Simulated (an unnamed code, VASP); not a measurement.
## BaO: VASP beside the unnamed code

POSCAR

```
BaO
1.0
    0.0000000000      2.7719428467      2.7719428467
    2.7719428467      0.0000000000      2.7719428467
    2.7719428467      2.7719428467      0.0000000000
Ba O
1 1
Direct
    0.0000000000      0.0000000000      0.0000000000
    0.5000000000      0.5000000000      0.5000000000
```

INCAR.step1

```
SYSTEM = BaO
  ALGO = Normal
  EDIFF = 1E-5
  ENCUT = 520
  GGA = PE
  GGA_COMPAT = .False.
  ISIF = 2
  ISMEAR = 0
  LASPH = .True.
  LCHARG = .False.
  LREAL = .False.
  LWAVE = .True.
  NBANDS = 15
  NELM = 120
  PREC = Accurate
  SIGMA = 0.01
```

Contents of INCAR.step2:

```
SYSTEM = BaO
  AEXX = 0.25
  ALGO = Normal
  EDIFF = 1E-6
  ENCUT = 520
  GGA = PE
  GGA_COMPAT = .False.
  ISIF = 2
  ISMEAR = 0
  ISTART = 1
  LASPH = .True.
  LCHARG = .False.
  LHFCALC = .True.
  LREAL = .False.
  LWAVE = .False.
  NBANDS = 15
  NELM = 120
  PREC = Accurate
  PRECFOCK = Normal
  SIGMA = 0.01
```

Contents of KPOINTS:

```
k-points
0
Gamma
  6 6 6
  0 0 0
```

Input for the unnamed code:

```yaml
crystal:
  lattice:
    - [0.0, 2.7719428467, 2.7719428467]
    - [2.7719428467, 0.0, 2.7719428467]
    - [2.7719428467, 2.7719428467, 0.0]
  atoms:
    - { symbol: Ba, position: [0.0, 0.0, 0.0] }
    - { symbol: O, position: [0.5, 0.5, 0.5] }
kpoints:
  mp_grid: { grid: [6, 6, 6] }
  band_path:
    path:
      - [0.0, 0.0, 0.0]
      - [0.5, 0.0, 0.5]
      - [0.625, 0.25, 0.625]
      - [0.375, 0.375, 0.75]
      - [0.5, 0.5, 0.5]
      - [0.5, 0.25, 0.75]
      - [0.0, 0.5, 0.5]
    npoints: 1
hamiltonian:
  xc: pbe0
scf:
  occupations: { method: fixed }
  n_extra_bands: 4
output:
  forces: true
  stress: true
  eigenvalues: true
```

Alike in both runs: task single point; functional PBE0; k mesh 6 × 6 × 6; no spin polarisation.

|  | VASP | unnamed code |
| --- | --- | --- |
| version | VASP 6.6.1 | unnamed code |
| potentials or method | VASP PAW PBE potentials, release 64 (Ba_sv, O) | plane waves, PAW |
| plane-wave cutoff (eV) | 520 | 420 |
| occupations | gaussian, width 0.01 eV | fixed |
| valence electrons in the cell | 16 | 16 |

|  | VASP | unnamed code | unnamed code less VASP |
| --- | --- | --- | --- |
| gap on the k mesh at the Fermi level (eV) | 3.99 | 4.05 | +0.060 |
| pressure (GPa) | 1.0 | -0.5 | -1.56 |

The unnamed code's warnings: stress exchange threshold loose, stress scf threshold loose.

Spin-orbit coupling is off throughout.

Run times:

|  | VASP | unnamed code |
| --- | --- | --- |
| wall time | not given | 47 s |
| run on | 1 core | 2 threads |
| processor | Intel Xeon Platinum 8259CL (Skylake/Cascade Lake) | Arm Neoverse V2 |
| launch command | `mpirun -np 1 vasp_std > vasp.out` | `dft run input.yaml --threads 2 --pin off --max-ram 2211MiB --backend cpu --events-out ev --progress --plain --runs-dir out` |

Each run was timed once on a host shared with other jobs, which can slow it. A time includes anything else that the run computed. The unnamed code was a development build.
